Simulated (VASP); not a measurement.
# MgO (P6_3/mmc) in VASP: a series of runs, part 2 of 2

VASP 6.6.1.

### 5 Single point, PBE

This run uses another cell than the first one, of 10.67 Å³/atom.

File INCAR:

```
PREC = Accurate ; ENCUT = 600
EDIFF = 1E-6 ; ISMEAR = 0
SIGMA = 0.05 ; LREAL = False
LASPH = True ; NELM = 120
ALGO = Normal ; ISIF = 2
LWAVE = False ; LCHARG = False
GGA = PE ; NBANDS = 16
GGA_COMPAT = False
```

File KPOINTS:

```
regular mesh
0
Gamma
  9 9 6
```

File POSCAR:

```
MgO
1.0
    3.3889000000      0.0000000000      0.0000000000
   -1.6944500000      2.9348734909      0.0000000000
    0.0000000000      0.0000000000      4.2916000000
Mg O
2 2
Direct
    0.6666666667      0.3333333333      0.7500000000
    0.3333333333      0.6666666667      0.2500000000
    0.6666666667      0.3333333333      0.2500000000
    0.3333333333      0.6666666667      0.7500000000
```

Potentials or basis: VASP PAW PBE potentials, release 64 (Mg, O).

Started as:

```console
$ cat potpaw_PBE.64/Mg/POTCAR potpaw_PBE.64/O/POTCAR > POTCAR
$ mpirun -np 1 vasp_std > vasp.out
```

OUTCAR:

```text
PREC = Accurate
   ENCUT = 600
   EDIFF = 1E-6
   ISMEAR = 0
   LREAL = False
   LASPH = True
   NELM = 120
   ISIF = 2
   GGA = PE

 ion  position               nearest neighbor table
   1  0.667  0.333  0.750-   4 1.96   4 1.96   4 1.96   3 2.15   3 2.15   2 2.90   2 2.90   2 2.90
                             2 2.90   2 2.90   2 2.90
   2  0.333  0.667  0.250-   3 1.96   3 1.96   3 1.96   4 2.15   4 2.15   1 2.90   1 2.90   1 2.90
                             1 2.90   1 2.90   1 2.90
   3  0.667  0.333  0.250-   2 1.96   2 1.96   2 1.96   1 2.15   1 2.15
   4  0.333  0.667  0.750-   1 1.96   1 1.96   1 1.96   2 2.15   2 2.15

  LATTYP: Found a hexagonal cell.
 ALAT       =     3.3889000000
 C/A-ratio  =     1.2663696185

  Lattice vectors:

 A1 = (   3.3889000000,   0.0000000000,   0.0000000000)
 A2 = (  -1.6944500000,   2.9348734909,   0.0000000000)
 A3 = (   0.0000000000,   0.0000000000,   4.2916000000)

Analysis of symmetry for initial positions (statically):
=====================================================================
 Subroutine PRICEL returns:
 Original cell was already a primitive cell.

 Routine SETGRP: Setting up the symmetry group for a
 hexagonal supercell.

 Subroutine GETGRP returns: Found 24 space group operations
 (whereof 12 operations were pure point group operations)
 out of a pool of 24 trial point group operations.

The static configuration has the point symmetry D_3d.
 The point group associated with its full space group is D_6h.

Analysis of symmetry for dynamics (positions and initial velocities):
=====================================================================
 Subroutine PRICEL returns:
 Original cell was already a primitive cell.

 Routine SETGRP: Setting up the symmetry group for a
 hexagonal supercell.

 Subroutine GETGRP returns: Found 24 space group operations
 (whereof 12 operations were pure point group operations)
 out of a pool of 24 trial point group operations.

The dynamic configuration has the point symmetry D_3d.
 The point group associated with its full space group is D_6h.

 Subroutine INISYM returns: Found 24 space group operations
 (whereof 12 operations are pure point group operations),
 and found     1 'primitive' translations

----------------------------------------------------------------------------------------

                                     Primitive cell

  volume of cell :      42.6842

  direct lattice vectors                    reciprocal lattice vectors
     3.388900000  0.000000000  0.000000000     0.295081000  0.170365095  0.000000000
    -1.694450000  2.934873491  0.000000000     0.000000000  0.340730189  0.000000000
     0.000000000  0.000000000  4.291600000     0.000000000  0.000000000  0.233013328

  length of vectors
     3.388900000  3.388900000  4.291600000     0.340730189  0.340730189  0.233013328

  position of ions in fractional coordinates (direct lattice)
     0.666666667  0.333333333  0.750000000
     0.333333333  0.666666667  0.250000000
     0.666666667  0.333333333  0.250000000
     0.333333333  0.666666667  0.750000000

  ion indices of the primitive-cell ions
   primitive index   ion index
                 1           1
                 2           2
                 3           3
                 4           4

[... 24 lines left out ...]
 Found     48 irreducible k-points:

 Following reciprocal coordinates:
            Coordinates               Weight
  0.000000  0.000000  0.000000      1.000000
  0.111111  0.000000  0.000000      6.000000
  0.222222 -0.000000  0.000000      6.000000
  0.333333  0.000000  0.000000      6.000000
  0.444444 -0.000000  0.000000      6.000000
  0.111111  0.111111  0.000000      6.000000
[... 16 lines left out ...]
  0.333333  0.222222  0.166667     24.000000
  0.333333  0.333333  0.166667      4.000000
 [... further k-points ...]
   k-points           NKPTS =     48   k-points in BZ     NKDIM =     48   number of bands    NBANDS=     16
   number of dos      NEDOS =    301   number of ions     NIONS =      4
   total plane-waves  NPLWV =  28224
   dimension x,y,z NGX =    28 NGY =   28 NGZ =   36
   dimension x,y,z NGXF=    56 NGYF=   56 NGZF=   72
   ions per type =               2   2
   NGX,Y,Z   is equivalent  to a cutoff of  13.74, 13.74, 13.95 a.u.
   NGXF,Y,Z  is equivalent  to a cutoff of  27.47, 27.47, 27.89 a.u.
 SYSTEM =  unknown system
   PREC   = accura    normal or accurate (medium, high low for compatibility)
   ISTART =      0    job   : 0-new  1-cont  2-samecut
   ICHARG =      2    charge: 1-file 2-atom 10-const
   ISPIN  =      1    spin polarized calculation?
   LNONCOLLINEAR =      F non collinear calculations
   LSORBIT =      F    spin-orbit coupling
   LASPH  =      T    aspherical Exc in radial PAW
   ENCUT  =  600.0 eV  44.10 Ry    6.64 a.u.   6.77  6.77  8.57*2*pi/ulx,y,z
   NELM   =    120;   NELMIN=  2; NELMDL= -5     # of ELM steps
   EDIFF  = 0.1E-05   stopping-criterion for ELM
   LREAL  =      F    real-space projection
   EDIFFG = 0.1E-04   stopping-criterion for IOM
   NSW    =      0    number of steps for IOM
   IBRION =     -1    ionic relax: 0-MD 1-quasi-New 2-CG
   NFREE  =      0    steps in history (QN), initial steepest desc. (CG)
   ISIF   =      2    stress and relaxation
   ISYM   =      2    0-nonsym 1-usesym 2-fastsym
   POTIM  = 0.5000    time-step for ionic-motion
   TEBEG  =    0.0;   TEEND  =   0.0 temperature during run
   PSTRESS=    0.0 pullay stress
   NELECT =      16.0000    total number of electrons
   NUPDOWN=      -1.0000    fix difference up-down
   EMIN   =  10.00;   EMAX   =-10.00  energy-range for DOS
   EFERMI =   0.00;   METHOD = LEGACY
   ISMEAR =     0;   SIGMA  =   0.05  broadening in eV -4-tet -1-fermi 0-gaus
   EFERMI_NEDOS =   21; number of points for ismear=-14 and -15
   IALGO  =     38    algorithm
   IMIX   =      4    mixing-type and parameters
     AMIX     =   0.40;   BMIX     =  1.00
     AMIX_MAG =   1.60;   BMIX_MAG =  1.00
  volume/ion in A,a.u.               =      10.67        72.01
  Fermi-wavevector in a.u.,A,eV,Ry     =   1.180390  2.230615 18.957293  1.393322
  Thomas-Fermi vector in A             =   2.316684
   LORBIT       =      0    0 simple, 1 ext, 2 COOP (PROOUT), +10 PAW based schemes
   GGA     = PE    functional components
   LHFCALC =     F    Hartree Fock is set to
   AEXX    =    0.0000 exact exchange contribution
   IVDW    =     0    specifies the selected vdW correction
   LEPSILON=     F    determine dielectric tensor
   LRPA    =     F    only Hartree local field effects (RPA)
 non-spin polarized calculation
 Gauss-broadening in eV      SIGMA  =   0.05
  energy-cutoff  :      600.00
  volume of cell :       42.68
 maximum number of plane-waves:      1451
 NGX is ok and might be reduce to    28

 number of electron      16.0000004 magnetization

 Free energy of the ion-electron system (eV)
  ---------------------------------------------------
  ext. energy  EPLUGINS =         0.00000000
  ---------------------------------------------------
  free energy    TOTEN  =       -23.56775195 eV

  energy without entropy =      -23.56775195  energy(sigma->0) =      -23.56775195

 E-fermi :   2.5870     XC(G=0): -10.2191

 val. band max:        2.2833794419   @ k =   0.0000   0.0000   0.0000
 cond. band min:       5.8232970244   @ k =   0.0000   0.0000   0.0000
 fundamental gap:      3.5399175825
 Fermi energy:         2.5869728014

 k-point     1 :       0.0000    0.0000    0.0000
  band No.  band energies     occupation
      1     -14.8436      2.00000
      2     -13.4666      2.00000
      3      -1.6393      2.00000
      4       0.5107      2.00000
      5       0.5107      2.00000
      6       1.3143      2.00000
[... 433 lines left out ...]
      3      -1.3611      2.00000
      4      -0.6556      2.00000
      5      -0.6556      2.00000
      6       0.8390      2.00000
[... 8 lines left out ...]
     15      16.1474      0.00000
     16      19.3425      0.00000

 [... further k-points ...]
[... 5 lines left out ...]
  --------------------------------------------------------------------------------------
  -------------------------------------------------------------------------------------
  Total        3.2383087      3.2383087      0.5743827      0.0000000      0.0000000      0.0000000
  in kB      121.5518157    121.5518157     21.5597913      0.0000000      0.0000000      0.0000000
  external PRESSURE =      88.2211409 kB  Pullay stress =       0.0000000 kB

 VOLUME and BASIS-vectors are now :
 -----------------------------------------------------------------------------
  energy-cutoff  :      600.00
  volume of cell :       42.68
      direct lattice vectors                 reciprocal lattice vectors
     3.388900000  0.000000000  0.000000000     0.295081000  0.170365095  0.000000000
    -1.694450000  2.934873491  0.000000000     0.000000000  0.340730189  0.000000000
     0.000000000  0.000000000  4.291600000     0.000000000  0.000000000  0.233013328

 POSITION                                       TOTAL-FORCE (eV/Angst)
 -----------------------------------------------------------------------------------
      1.69445      0.97829      3.21870         0.000000      0.000000      0.000000
     -0.00000      1.95658      1.07290         0.000000      0.000000      0.000000
      1.69445      0.97829      1.07290        -0.000000     -0.000000      0.000000
     -0.00000      1.95658      3.21870        -0.000000     -0.000000     -0.000000
 -----------------------------------------------------------------------------------
    total drift:                               -0.000000      0.000000     -0.000000

  FREE ENERGIE OF THE ION-ELECTRON SYSTEM (eV)
  ---------------------------------------------------
  free  energy   TOTEN  =       -23.5677519469 eV

  energy  without entropy=      -23.5677519469  energy(sigma->0) =      -23.56775195
```

Wall time 50 s (1 thread of Intel Xeon 8259CL, shared host); peak memory 0.19 GiB.

Results:

```
Free energy            : -23.5678 eV
Pressure               : 8.8 GPa
Band gap on the k mesh : 3.54 eV
```

Caveat: the stress differs along the axes, from 2 to 12 GPa.

### 6 Single point, PBE

This run uses another cell than the first one, of 10.81 Å³/atom.

File INCAR:

```
PREC = Accurate
ENCUT = 600
EDIFF = 1E-6
ISMEAR = 0
SIGMA = 0.05
LREAL = False
LASPH = True
NELM = 120
ALGO = Normal
ISIF = 2
LWAVE = False
LCHARG = False
GGA = PE
NBANDS = 16
GGA_COMPAT = False
```

File KPOINTS:

```
Automatic mesh
0
Gamma
  9 9 6
```

File POSCAR:

```
MgO
1.0
    3.5209170554      0.0000000000      0.0000000000
   -1.7604585277      3.0492036146      0.0000000000
    0.0000000000      0.0000000000      4.0267000000
Mg O
2 2
Direct
    0.6666666667      0.3333333333      0.7500000000
    0.3333333333      0.6666666667      0.2500000000
    0.6666666667      0.3333333333      0.2500000000
    0.3333333333      0.6666666667      0.7500000000
```

Potentials or basis: VASP PAW PBE potentials, release 64 (Mg, O).

Started as:

```console
$ cat potpaw_PBE.64/Mg/POTCAR potpaw_PBE.64/O/POTCAR > POTCAR
$ mpirun -np 1 vasp_std > vasp.out
```

It took 42 s on 1 thread of Intel Xeon 8259CL, shared host; peak memory 0.18 GiB.

It converged, with:

| Quantity | Value |
| --- | --- |
| Free energy | -23.5851 eV |
| Pressure | 7.3 GPa |
| Band gap on the k mesh | 3.58 eV |

Stress tensor (GPa, compression positive):
```
 3.40  0.00  0.00
 0.00  3.40  0.00
 0.00  0.00 15.24
```

Levels at points of the mesh, in eV from the valence-band top:
```
           k point  band 5  band 6  band 7  band 8  band 9  band 10  band 11  band 12
(0.00, 0.00, 0.00)   -1.78   -0.71   -0.71    0.00    3.58     9.89    12.43    12.43
(0.00, 0.00, 0.50)   -1.27   -1.27   -1.27   -1.27    6.66     6.66    12.79    12.79
```

Caveat: the stress differs along the axes, from 3 to 15 GPa.

### 7 Summary

| cell | gap on the mesh (eV) | pressure (GPa) |
| --- | --- | --- |
| a = 3.389, b = 3.389, c = 4.239 Å, angles 90.0, 90.0, 120.0°, 4 atoms | 3.62 | 10.6 |
| a = 3.477, b = 3.477, c = 4.027 Å, angles 90.0, 90.0, 120.0°, 4 atoms | 3.69 | 11.1 |
| a = 3.477, b = 3.477, c = 4.080 Å, angles 90.0, 90.0, 120.0°, 4 atoms | 3.61 | 8.6 |
| a = 3.389, b = 3.389, c = 4.292 Å, angles 90.0, 90.0, 120.0°, 4 atoms | 3.54 | 8.8 |
| a = 3.521, b = 3.521, c = 4.027 Å, angles 90.0, 90.0, 120.0°, 4 atoms | 3.58 | 7.3 |

Alike in all rows: task single point; level PBE; potentials or basis VASP PAW PBE potentials, release 64 (Mg, O); no spin polarisation; k mesh 9 × 9 × 6; cutoff (eV) 600; smearing gaussian 0.05 eV.

Caveats: the stress differs along the axes, from 5 to 13 GPa (at least some runs); the stress differs along the axes, from 8 to 18 GPa (at least some runs); the stress differs along the axes, from 7 to 13 GPa (at least some runs); the stress differs along the axes, from 2 to 12 GPa (at least some runs); the stress differs along the axes, from 3 to 15 GPa (at least some runs).

Absolute energies hang on the potentials; compare differences alone.
